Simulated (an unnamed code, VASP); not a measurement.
One calculation of Si2Ge3, two programs

```
CELL_PARAMETERS angstrom
2.95712 0.00000 0.00000
-1.47856 2.56094 0.00000
0.00000 0.00000 23.30520
ATOMIC_POSITIONS crystal
Si 0.33333 0.66667 0.65000
Si 0.66667 0.33333 0.35000
Si 0.66667 0.33333 0.55000
Si 0.66667 0.33333 0.95000
Ge 0.33333 0.66667 0.05000
Ge 0.33333 0.66667 0.25000
Ge 0.33333 0.66667 0.45000
Ge 0.33333 0.66667 0.85000
Ge 0.66667 0.33333 0.15000
Ge 0.66667 0.33333 0.75000
```

Alike in both runs: task single point; functional PBE; k mesh 6 × 6 × 1; occupations gaussian, width 0.1 eV; no spin polarisation.

|  | VASP | unnamed code |
| --- | --- | --- |
| version | VASP 6.6.1 | unnamed code |
| potentials or method | VASP PAW PBE potentials, release 64 (Si, Ge_d) | scalar-relativistic, plane waves, PAW |
| plane-wave cutoff (eV) | 520 | 420 |
| valence electrons in the cell | 100 | 100 |

```tsv
	VASP	unnamed code	unnamed code less VASP
gap on the k mesh at the Fermi level (eV)	none	none	-
pressure (GPa)	-1.1	-1.3	-0.17
traceless stress, the component that is largest in VASP (GPa)	-5.44	-5.44	0.000
rms of the force components (eV/Å)	0.207	0.205	-0.0013
```

Atom by atom the forces differ by 0.001 eV/Å (rms over components). A gap of «none» marks a metal or a gap that the smearing closes. The functional is the same, so the differences come from potentials, cutoffs and numerics.

The k mesh is coarse, so the values compare programs but aren't converged.

Cost of the runs:

|  | VASP | unnamed code |
| --- | --- | --- |
| wall time | not given | 8.2 s |
| run on | 1 core | 1 thread |
| processor | Intel Xeon 6975P-C (Granite Rapids) | Arm Neoverse V1 |
| launch command | `mpirun -np 1 vasp_std > vasp.out` | `dft run input.yaml --threads 1 --pin off --max-ram 2560MiB --backend cpu --events-out ev --progress --plain --runs-dir out` |

Each time is that of a single run on a host shared with other jobs, which can slow it. A time includes anything else that the run computed. The unnamed code was a development build. These times show the scale of the cost.
